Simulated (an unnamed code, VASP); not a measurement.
## Si in VASP and in the unnamed code

The input INCAR:

```
ALGO = Normal
EDIFF = 1E-7
ENCUT = 520
ISIF = 2
ISMEAR = 0
LASPH = T
LCHARG = F
LREAL = F
LWAVE = F
NBANDS = 16
NELM = 100
PREC = Accurate
SIGMA = 0.03
```

File KPOINTS:

```
k-points
0
Gamma
  12 12 6
```

The input POSCAR:

```
Si
1.0
    3.6181519190      0.0000000000      0.0000000000
   -1.8090759595      3.1334114766      0.0000000000
    0.0000000000      0.0000000000      6.9428717174
Si
4
Direct
    0.3333333333      0.6666666667      0.0821179099
    0.6666666667      0.3333333333      0.5821179099
    0.3333333333      0.6666666667      0.4178820901
    0.6666666667      0.3333333333      0.9178820901
```

Input for the unnamed code:

```yaml
crystal:
  lattice:
    - [3.618151919, 0.0, 0.0]
    - [-1.8090759595, 3.1334114766, 0.0]
    - [0.0, 0.0, 6.9428717174]
  atoms:
    - { symbol: Si, position: [0.3333333333, 0.6666666667, 0.0821179099] }
    - { symbol: Si, position: [0.6666666667, 0.3333333333, 0.5821179099] }
    - { symbol: Si, position: [0.3333333333, 0.6666666667, 0.4178820901] }
    - { symbol: Si, position: [0.6666666667, 0.3333333333, 0.9178820901] }
basis:
  ecutwfc: 420
kpoints:
  mp_grid: { grid: [12, 12, 6] }
hamiltonian:
  xc: lda
  pseudopotentials: { kind: paw, paw: { folder: soft_1 } }
scf:
  occupations: { method: gaussian, width: 0.03 }
output:
  forces: true
  stress: true
  eigenvalues: true
```

Alike in both runs: task single point; functional LDA; k mesh 12 × 12 × 6; occupations gaussian, width 0.03 eV; no spin polarisation.

|  | VASP | unnamed code |
| --- | --- | --- |
| version | VASP 6.6.1 | unnamed code |
| potentials or method | VASP PAW LDA potentials, release 64 (Si), cutoff 520 eV | scalar-relativistic, plane waves, PAW |
| valence electrons in the cell | 16 | 16 |

```csv
,VASP,unnamed code,unnamed code less VASP
gap on the k mesh at the Fermi level (eV),none,none,-
pressure (GPa),-2.6,-2.6,-0.04
"traceless stress, the component that is largest in VASP (GPa)",-11.13,-11.07,+0.064
rms of the force components (eV/Å),1.019,1.026,+0.0072
```

LDA's correlation is that of Perdew and Zunger in VASP and of Perdew and Wang (1992) in the unnamed code. Atom by atom the forces differ by 0.007 eV/Å (rms over components). A gap of «none» marks a metal or a gap that the smearing closes.

How long it took:

- unnamed code: 3.7 s of wall time on 2 threads of an Arm Neoverse N1, started by `dft run input.yaml --threads 2 --pin off --max-ram 4096MiB --backend cpu --events-out ev --progress --plain --runs-dir out`.

Each time is that of a single run on a shared host, so it is rough. A time includes anything else that the run computed. The unnamed code was a development build. These times show the scale of the cost.
